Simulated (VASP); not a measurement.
A run of VASP 6.6.1 is set up as follows.

Contents of INCAR:

```
SYSTEM = Mg6ZrN
PREC = Accurate
ENCUT = 600
EDIFF = 1E-6
ISMEAR = 0
SIGMA = 0.2
LREAL = .False.
LASPH = .True.
NELM = 120
ALGO = Normal
ISIF = 2
LWAVE = .False.
LCHARG = .False.
GGA = PE
NBANDS = 24
GGA_COMPAT = .False.
```

KPOINTS

```
regular mesh
0
Gamma
  3 3 4
  0 0 0
```

POSCAR

```
Mg6ZrN
1.0
    6.2450184713      0.0000000000      0.0000000000
   -3.1225092357      5.4083446433      0.0000000000
    0.0000000000      0.0000000000      4.8445073490
Mg Zr N
6 1 1
Direct
    0.6628070349      0.8314035175      0.5000000000
    0.1685964825      0.8314035175      0.5000000000
    0.1685964825      0.3371929651      0.5000000000
    0.3438478389      0.1719239195      0.0000000000
    0.8280760805      0.1719239195      0.0000000000
    0.8280760805      0.6561521611      0.0000000000
    0.3333333333      0.6666666667      0.0000000000
    0.6666666667      0.3333333333      0.5000000000
```

Potentials or basis: VASP PAW PBE potentials, release 64 (Mg, Zr_sv, N).

Command:

```sh
$ cat potpaw_PBE.64/Mg/POTCAR potpaw_PBE.64/Zr_sv/POTCAR potpaw_PBE.64/N/POTCAR > POTCAR
$ mpirun -np 1 vasp_std > vasp.out
```

Task: Predict the largest force.

Result: 0.068 eV/Å.

Task: Estimate the band gap on the k mesh.

Result: Zero (an odd number of electrons rules out a gap without spin polarisation).

Task: What does it give for the pressure?

Result: 0.2 GPa.

Forces in eV/Å, atoms in the order of the input:
```
Mg   0.004  0.003  0.000
Mg  -0.004  0.003  0.000
Mg   0.000 -0.005  0.000
Mg   0.059  0.034  0.000
Mg  -0.059  0.034  0.000
Mg   0.000 -0.068  0.000
Zr   0.000  0.000  0.000
N    0.000  0.000  0.000
```

Caveat: the k points lie up to 0.39 Å⁻¹ apart, too coarse for converged energies and pressures of a metal.

Time and hardware: the PBE single point behind this (8 atoms in its input) needed 1.7 min on one MPI rank of Intel Xeon 8481C. The host was shared with other jobs, which can slow a run.
